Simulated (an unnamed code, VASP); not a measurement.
**Two plane-wave programs on Si2PbO3**

File INCAR:

```
SYSTEM = Si2PbO3
ALGO = Normal
EDIFF = 1E-6
EDIFFG = -0.01
ENCUT = 600
GGA = PE
IBRION = 2
ISIF = 3
ISMEAR = 0
LASPH = .TRUE.
LCHARG = .FALSE.
LREAL = .FALSE.
LWAVE = .FALSE.
NELM = 60
NSW = 100
PREC = Accurate
SIGMA = 0.1
```

File KPOINTS:

```
k-points
0
G
  12 12 4
  0 0 0
```

POSCAR

```
Si2PbO3
1.0
    3.0810031982      0.0000000000      0.0000000000
   -1.5405015991      2.6682270387      0.0000000000
    0.0000000000      0.0000000000     13.3127389239
Si Pb O
2 1 3
Direct
    0.6666666667      0.3333333333      0.1006547516
    0.3333333333      0.6666666667      0.8993452484
    0.0000000000      0.0000000000      0.5000000000
    0.0000000000      0.0000000000      0.0000000000
    0.3333333333      0.6666666667      0.1538783063
    0.6666666667      0.3333333333      0.8461216937
```

Input for the unnamed code:

```yaml
crystal:
  lattice:
    - [3.0810031982, 0.0, 0.0]
    - [-1.5405015991, 2.6682270387, 0.0]
    - [0.0, 0.0, 13.3127389239]
  atoms:
    - { symbol: Si, position: [0.6666666667, 0.3333333333, 0.1006547516] }
    - { symbol: Si, position: [0.3333333333, 0.6666666667, 0.8993452484] }
    - { symbol: Pb, position: [0.0, 0.0, 0.5] }
    - { symbol: O, position: [0.0, 0.0, 0.0] }
    - { symbol: O, position: [0.3333333333, 0.6666666667, 0.1538783063] }
    - { symbol: O, position: [0.6666666667, 0.3333333333, 0.8461216937] }
basis:
  ecutwfc: 420
kpoints:
  mp_grid: { grid: [12, 12, 4] }
hamiltonian:
  xc: pbe
scf:
  occupations: { method: gaussian, width: 0.1 }
output:
  forces: true
  stress: true
  eigenvalues: true
  write_density: true
  write_potential: true
  elf: true
  volumetric_format: npy
relax:
  adjacent_minimum: "off"
  f_tol: 0.01
  max_steps: 80
  cell: { stress_tol: 0.05 }
```

Alike in both runs: task relaxation of cell and atoms; functional PBE; k mesh 12 × 12 × 4; occupations gaussian, width 0.1 eV; no spin polarisation.

```csv
,VASP,unnamed code
version,VASP 6.6.1,unnamed code
potentials or method,"VASP PAW PBE potentials, release 64 (Si, Pb_d, O)","scalar-relativistic, plane waves, PAW"
plane-wave cutoff (eV),600,420
valence electrons in the cell,40,40
```

|  | VASP | unnamed code | unnamed code less VASP |
| --- | --- | --- | --- |
| gap on the k mesh at the Fermi level, each at its own relaxed structure (eV) | none | none | - |
| relaxed volume (Å³/atom) | 18.24 | 18.24 | +0.002 |
| relaxed length of the cell vector where the two differ most in proportion (Å) | 13.307 | 13.313 | +0.0055 |

A gap of «none» marks a metal or a gap that the smearing closes.

Spin-orbit coupling is off throughout.

How long it took:

|  | unnamed code | VASP |
| --- | --- | --- |
| wall time | 13 s | not given |
| run on | 1 thread | 1 core |
| processor | AMD EPYC 9R45 (Zen 5) | Intel Xeon 6975P-C (Granite Rapids) |
| launch command | `dft run input.yaml --threads 1 --pin off --max-ram 2048MiB --backend cpu --events-out ev --progress --plain --runs-dir out` | `mpirun -np 1 vasp_std > vasp.out` |

Each time is that of a single run on a host shared with other jobs, which can slow it. The unnamed code's time covers its whole relaxation, of 2 steps. The unnamed code was a development build.
